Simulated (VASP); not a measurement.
## CaO: relaxation of cell and atoms with r2SCAN+rVV10

The system is CaO.

```xyz
2
Lattice="2.8883 0.0000 0.0000 0.0000 2.8883 0.0000 0.0000 0.0000 2.8883" Properties=species:S:1:pos:R:3 pbc="T T T"
Ca    0.0000    0.0000    0.0000
O     1.4442    1.4442    1.4442
```

```
Program                : VASP 6.6.1
Task                   : relaxation of cell and atoms
Functional             : r2SCAN
Dispersion             : rVV10
Potentials or basis    : VASP PAW PBE potentials, release 64 (Ca_sv, O)
Cutoff                 : 660 eV
k mesh                 : 8 × 8 × 8
Occupations            : fermi-dirac, width 0.03 eV
Spin                   : no spin polarisation
Dipole correction      : no
Further INCAR settings : ALGO = Normal; EDIFF = 1e-07; IBRION = 2; EDIFFG = -0.01; NSW = 100; ISIF = 3
```

| Quantity | Value |
| --- | --- |
| Relaxed volume | 12.19 Å³/atom |
| Relaxed cell | a = 2.900 Å, b = 2.900 Å, c = 2.900 Å, α = 90.00°, β = 90.00°, γ = 90.00° |
| Space group after relaxing (to 0.1 Å) | Pm-3m (No. 221) |
| Energy gained by relaxing | 0.7 meV/atom |
| Ionic steps | 3 |
| Pressure after relaxing | 0.0 GPa |
| Band gap on the k mesh | 3.26 eV (least direct gap 3.56 eV) |

Step by step:
```tsv
step	energy change (eV)	largest force (eV/Å)	pressure (GPa)	volume (Å³)
1	0.0000	0.0000	1.57	24.10
2	-0.0012	0.0000	-0.61	24.51
3	-0.0014	0.0000	0.01	24.39
```

Final structure:
```xyz
2
Lattice="2.9000 0.0000 0.0000 0.0000 2.9000 0.0000 0.0000 0.0000 2.9000" Properties=species:S:1:pos:R:3 pbc="T T T"
Ca    0.0000    0.0000    0.0000
O     1.4500    1.4500    1.4500
```

Levels at points of the mesh, in eV from the valence-band top:
```tsv
k point	band 5	band 6	band 7	band 8	band 9	band 10	band 11	band 12
(0.00, 0.00, 0.00)	-17.42	-0.30	-0.30	-0.30	3.26	3.26	6.10	9.11
(0.50, 0.00, 0.00)	-16.15	-3.81	-0.80	-0.80	4.27	7.84	8.84	8.84
(0.50, 0.50, 0.00)	-16.74	-2.16	-2.16	0.00	4.47	5.36	7.21	7.21
(0.50, 0.50, 0.50)	-16.21	-3.48	-3.48	-3.48	8.65	8.65	8.65	10.67
```

It took 2.6 min on 1 thread of Intel(R) Xeon(R) Platinum 8259CL CPU @ 2.50GHz (Skylake/Cascade Lake) (shared host), peak memory 0.23 GiB.

Caveat: the PAW data sets were made with another functional, which shifts forces and pressure a little. A k mesh can miss the band edges.
